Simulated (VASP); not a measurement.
# Fe (P6_3/mmc) in VASP: density of states with PBE

Aim: the density of states of Fe with PBE.

Program: VASP 6.6.1. These are calculated values, not measurements. Logs are shortened: lines on timing, memory, paths and dates and some standing lists are left out, and cuts for length are marked.

## (1) The cell of the first run

It takes space group P6_3/mmc (No. 194, hexagonal). Conventional cell: a = 2.461 Å, b = 2.461 Å, c = 3.890 Å, α = 90.00°, β = 90.00°, γ = 120.00°. Within 3.2 Å of Fe (site symmetry -6m2) lie 12 Fe at 2.41 to 2.46 Å.

## (2) Density of states, PBE

POSCAR reads:

```
Fe
1.0
    2.4606378269      0.0000000000      0.0000000000
   -1.2303189135      2.1309748676      0.0000000000
    0.0000000000      0.0000000000      3.8899495695
Fe
2
Direct
    0.3333333333      0.6666666667      0.2500000000
    0.6666666667      0.3333333333      0.7500000000
```

INCAR.step1 reads:

```
SYSTEM = Fe
PREC = Accurate ; ENCUT = 520
EDIFF = 1E-7 ; ISMEAR = 0
SIGMA = 0.1 ; LREAL = .FALSE.
LASPH = .TRUE. ; NELM = 80
ALGO = Fast ; ISIF = 2
LWAVE = .FALSE. ; LCHARG = .TRUE.
LMAXMIX = 4 ; GGA = PE
NBANDS = 15
```

KPOINTS.step1 reads:

```
regular mesh
0
G
  21 21 12
  0 0 0
```

INCAR.step2 reads:

```
SYSTEM = Fe
PREC = Accurate ; ENCUT = 520
EDIFF = 1E-7 ; ISMEAR = -5
SIGMA = 0.1 ; LREAL = .FALSE.
LASPH = .TRUE. ; NELM = 80
ALGO = Fast ; ISIF = 2
LWAVE = .FALSE. ; LCHARG = .FALSE.
LMAXMIX = 4 ; GGA = PE
LORBIT = 10 ; NEDOS = 1001
ICHARG = 11
```

KPOINTS.step2 reads:

```
regular mesh
0
G
  32 32 18
  0 0 0
```

Potentials or basis: VASP PAW PBE potentials, release 64 (Fe).

Started as:

```sh
> cat potpaw_PBE.64/Fe/POTCAR > POTCAR
> cp INCAR.step1 INCAR
> cp KPOINTS.step1 KPOINTS
> mpirun -np 1 vasp_std > vasp.out
> cp INCAR.step2 INCAR
> cp KPOINTS.step2 KPOINTS
> mpirun -np 1 vasp_std > vasp.out
```

OUTCAR:

```text
SYSTEM = Fe
   PREC = Accurate
   ENCUT = 520
   EDIFF = 1E-7
   ISMEAR = -5
   LREAL = .FALSE.
   LASPH = .TRUE.
   NELM = 80
   ISIF = 2
   GGA = PE
   LORBIT = 10
   ICHARG = 11

 ion  position               nearest neighbor table
   1  0.333  0.667  0.250-   2 2.41   2 2.41   2 2.41   2 2.41   2 2.41   2 2.41
   2  0.667  0.333  0.750-   1 2.41   1 2.41   1 2.41   1 2.41   1 2.41   1 2.41

  LATTYP: Found a hexagonal cell.
 ALAT       =     2.4606378269
 C/A-ratio  =     1.5808704259

  Lattice vectors:

 A1 = (   2.4606378269,   0.0000000000,   0.0000000000)
 A2 = (  -1.2303189135,   2.1309748676,   0.0000000000)
 A3 = (   0.0000000000,   0.0000000000,   3.8899495695)

Analysis of symmetry for initial positions (statically):
=====================================================================
 Subroutine PRICEL returns:
 Original cell was already a primitive cell.

 Routine SETGRP: Setting up the symmetry group for a
 hexagonal supercell.

 Subroutine GETGRP returns: Found 24 space group operations
 (whereof 12 operations were pure point group operations)
 out of a pool of 24 trial point group operations.

The static configuration has the point symmetry D_3d.
 The point group associated with its full space group is D_6h.

Analysis of symmetry for dynamics (positions and initial velocities):
=====================================================================
 Subroutine PRICEL returns:
 Original cell was already a primitive cell.

 Routine SETGRP: Setting up the symmetry group for a
 hexagonal supercell.

 Subroutine GETGRP returns: Found 24 space group operations
 (whereof 12 operations were pure point group operations)
 out of a pool of 24 trial point group operations.

The dynamic configuration has the point symmetry D_3d.
 The point group associated with its full space group is D_6h.

 Subroutine INISYM returns: Found 24 space group operations
 (whereof 12 operations are pure point group operations),
 and found     1 'primitive' translations

----------------------------------------------------------------------------------------

                                     Primitive cell

  volume of cell :      20.3972

  direct lattice vectors                    reciprocal lattice vectors
     2.460637827  0.000000000  0.000000000     0.406398694  0.234634396  0.000000000
    -1.230318914  2.130974868  0.000000000     0.000000000  0.469268791  0.000000000
     0.000000000  0.000000000  3.889949570     0.000000000  0.000000000  0.257072741

  length of vectors
     2.460637827  2.460637827  3.889949570     0.469268791  0.469268791  0.257072741

  position of ions in fractional coordinates (direct lattice)
     0.333333333  0.666666667  0.250000000
     0.666666667  0.333333333  0.750000000

  ion indices of the primitive-cell ions
   primitive index   ion index
                 1           1
                 2           2

----------------------------------------------------------------------------------------

 KPOINTS: regular mesh

Automatic generation of k-mesh.
 Grid dimensions read from file:
 generate k-points for:   32   32   18

 Generating k-lattice:

  Cartesian coordinates                     Fractional coordinates (reciprocal lattice)
     0.012699959  0.007332325  0.000000000     0.031250000  0.000000000  0.000000000
     0.000000000  0.014664650  0.000000000     0.000000000  0.031250000  0.000000000
     0.000000000  0.000000000  0.014281819     0.000000000  0.000000000  0.055555556

  Length of vectors
     0.014664650  0.014664650  0.014281819

  Shift w.r.t. Gamma in fractional coordinates (k-lattice)
     0.000000000  0.000000000  0.000000000

 TETIRR: Found  18720 inequivalent tetrahedra from   110592

 Subroutine IBZKPT returns following result:
 ===========================================

 Found   1020 irreducible k-points:

 Following reciprocal coordinates:
            Coordinates               Weight
  0.000000  0.000000  0.000000      1.000000
  0.031250  0.000000  0.000000      6.000000
  0.062500  0.000000  0.000000      6.000000
  0.093750 -0.000000  0.000000      6.000000
  0.125000  0.000000  0.000000      6.000000
  0.156250  0.000000  0.000000      6.000000
[... 16 lines left out ...]
  0.187500  0.031250  0.000000     12.000000
  0.218750  0.031250  0.000000     12.000000
 [... further k-points ...]
   k-points           NKPTS =   1020   k-points in BZ     NKDIM =   1020   number of bands    NBANDS=     12
   number of dos      NEDOS =   1001   number of ions     NIONS =      2
   total plane-waves  NPLWV =   9720
   dimension x,y,z NGX =    18 NGY =   18 NGZ =   30
   dimension x,y,z NGXF=    36 NGYF=   36 NGZF=   60
   ions per type =               2
   NGX,Y,Z   is equivalent  to a cutoff of  12.16, 12.16, 12.82 a.u.
   NGXF,Y,Z  is equivalent  to a cutoff of  24.32, 24.32, 25.64 a.u.
 SYSTEM =  Fe
   PREC   = accura    normal or accurate (medium, high low for compatibility)
   ISTART =      0    job   : 0-new  1-cont  2-samecut
   ICHARG =     11    charge: 1-file 2-atom 10-const
   ISPIN  =      1    spin polarized calculation?
   LNONCOLLINEAR =      F non collinear calculations
   LSORBIT =      F    spin-orbit coupling
   LASPH  =      T    aspherical Exc in radial PAW
   ENCUT  =  520.0 eV  38.22 Ry    6.18 a.u.   4.58  4.58  7.23*2*pi/ulx,y,z
   NELM   =     80;   NELMIN=  2; NELMDL=  0     # of ELM steps
   EDIFF  = 0.1E-06   stopping-criterion for ELM
   LREAL  =      F    real-space projection
   EDIFFG = 0.1E-05   stopping-criterion for IOM
   NSW    =      0    number of steps for IOM
   IBRION =     -1    ionic relax: 0-MD 1-quasi-New 2-CG
   NFREE  =      0    steps in history (QN), initial steepest desc. (CG)
   ISIF   =      2    stress and relaxation
   ISYM   =      2    0-nonsym 1-usesym 2-fastsym
   POTIM  = 0.5000    time-step for ionic-motion
   TEBEG  =    0.0;   TEEND  =   0.0 temperature during run
   PSTRESS=    0.0 pullay stress
   NELECT =      16.0000    total number of electrons
   NUPDOWN=      -1.0000    fix difference up-down
   EMIN   =  10.00;   EMAX   =-10.00  energy-range for DOS
   EFERMI =   0.00;   METHOD = LEGACY
   ISMEAR =    -5;   SIGMA  =   0.10  broadening in eV -4-tet -1-fermi 0-gaus
   EFERMI_NEDOS =   21; number of points for ismear=-14 and -15
   IALGO  =     68    algorithm
   IMIX   =      4    mixing-type and parameters
     AMIX     =   0.40;   BMIX     =  1.00
     AMIX_MAG =   1.60;   BMIX_MAG =  1.00
  volume/ion in A,a.u.               =      10.20        68.82
  Fermi-wavevector in a.u.,A,eV,Ry     =   1.509819  2.853144 31.015199  2.279553
  Thomas-Fermi vector in A             =   2.620091
   LORBIT       =     10    0 simple, 1 ext, 2 COOP (PROOUT), +10 PAW based schemes
   GGA     = PE    functional components
   LHFCALC =     F    Hartree Fock is set to
   AEXX    =    0.0000 exact exchange contribution
   IVDW    =     0    specifies the selected vdW correction
   LEPSILON=     F    determine dielectric tensor
   LRPA    =     F    only Hartree local field effects (RPA)
 non-spin polarized calculation
 RMM-DIIS sequential band-by-band and
 Fermi weights with tetrahedron method with Bloechl corrections
  energy-cutoff  :      520.00
  volume of cell :       20.40
 maximum number of plane-waves:       565

 number of electron      16.0000007 magnetization

 Free energy of the ion-electron system (eV)
  ---------------------------------------------------
  ext. energy  EPLUGINS =         0.00000000
  ---------------------------------------------------
  free energy    TOTEN  =       -16.30768471 eV

  energy without entropy =      -16.30768471  energy(sigma->0) =      -16.30768471

 E-fermi :   6.8911     XC(G=0): -13.7876

 val. band max:        6.9667025418   @ k =   0.4688   0.0312   0.5000
 cond. band min:       6.8589318625   @ k =   0.4375   0.0313   0.5000
 fundamental gap:     -0.1077706792
 Fermi energy:         6.8910972266

 k-point     1 :       0.0000    0.0000    0.0000
  band No.  band energies     occupation
      1      -2.0131      2.00000
      2       1.9711      2.00000
      3       5.2458      2.00000
      4       5.2458      2.00000
      5       5.3737      2.00000
      6       5.7098      2.00000
      7       5.7098      2.00000
      8       6.0489      2.00000
      9       6.0489      2.00000
     10       7.4388      0.00000
     11       7.5998      0.00000
     12       7.5998      0.00000

 k-point     2 :       0.0312    0.0000    0.0000
  band No.  band energies     occupation
      1      -1.9767      2.00000
      2       1.9952      2.00000
      3       5.1720      2.00000
      4       5.2663      2.00000
      5       5.4396      2.00000
      6       5.6988      2.00000
      7       5.7277      2.00000
      8       6.0275      2.00000
      9       6.0344      2.00000
     10       6.9928      0.61584
     11       7.6070      0.00000
     12       8.0881      0.00000

 k-point     3 :       0.0625    0.0000    0.0000
  band No.  band energies     occupation
      1      -1.8679      2.00000
      2       2.0658      2.00000
      3       5.0470      2.00000
      4       5.3273      2.00000
      5       5.5399      2.00000
      6       5.6696      2.00000
      7       5.7811      2.00000
      8       5.9438      2.00000
      9       5.9925      2.00000
     10       6.5462      2.04290
     11       7.6271      0.00000
     12       8.6811      0.00000
[... 286 lines left out ...]
 k-point    23 :       0.1875    0.0312    0.0000
  band No.  band energies     occupation
      1      -0.5419      2.00000
      2       2.7470      2.00000
      3       4.3671      2.00000
      4       4.4183      2.00000
      5       5.3673      2.00000
      6       5.5518      2.00000
      7       5.9078      2.00000
      8       6.0626      2.00000
      9       6.1713      2.00000
     10       6.4398      2.00000
     11       7.7896      0.00000
     12      11.7305      0.00000

 k-point    24 :       0.2188    0.0313    0.0000
  band No.  band energies     occupation
      1      -0.1120      2.00000
      2       2.8652      2.00000
      3       4.0942      2.00000
      4       4.2646      2.00000
      5       5.3323      2.00000
      6       5.4474      2.00000
      7       5.8242      2.00000
      8       6.2929      2.00000
      9       6.3660      2.00000
     10       6.6486      2.00000
     11       7.8243      0.00000
     12      12.4553      0.00000

 [... further k-points ...]

------------------------ aborting loop because EDIFF is reached ----------------------------------------

  FORCE on cell =-STRESS in cart. coord.  units (eV):
  Direction    XX          YY          ZZ          XY          YZ          ZX
  --------------------------------------------------------------------------------------
  -------------------------------------------------------------------------------------
  Total       -0.0996339     -0.0996339     -0.1537690      0.0000000     -0.0000000      0.0000000
  in kB       -7.8261386     -7.8261386    -12.0783983      0.0000000     -0.0000000      0.0000000
  external PRESSURE =      -9.2435585 kB  Pullay stress =       0.0000000 kB

 VOLUME and BASIS-vectors are now :
 -----------------------------------------------------------------------------
  energy-cutoff  :      520.00
  volume of cell :       20.40
      direct lattice vectors                 reciprocal lattice vectors
     2.460637827  0.000000000  0.000000000     0.406398694  0.234634396  0.000000000
    -1.230318914  2.130974868  0.000000000     0.000000000  0.469268791  0.000000000
     0.000000000  0.000000000  3.889949570     0.000000000  0.000000000  0.257072741

 POSITION                                       TOTAL-FORCE (eV/Angst)
 -----------------------------------------------------------------------------------
     -0.00000      1.42065      0.97249        -0.000000      0.000000      0.000000
      1.23032      0.71032      2.91746         0.000000      0.000000      0.000000
 -----------------------------------------------------------------------------------
    total drift:                                0.000000      0.000000     -0.000000

  FREE ENERGIE OF THE ION-ELECTRON SYSTEM (eV)
  ---------------------------------------------------
  free  energy   TOTEN  =       -16.3076847139 eV

  energy  without entropy=      -16.3076847139  energy(sigma->0) =      -16.30768471

 total charge

# of ion       s       p       d       tot
------------------------------------------
    1        0.535   0.637   6.336   7.509
    2        0.535   0.637   6.336   7.509
--------------------------------------------------
tot          1.070   1.274  12.673  15.017
```

Run time: 2.4 min. Hardware: 1 thread of Intel Xeon 6975P-C (Granite Rapids), shared host; peak memory 0.36 GiB.

What came out:

* Valence electrons inside the program's atomic spheres: Fe 7.51

Caveat: the run has no spin polarisation; tetrahedron occupations give inexact forces and stress in metals. Spin polarisation is off, so any magnetic state and its effect on volume and gap are missing.
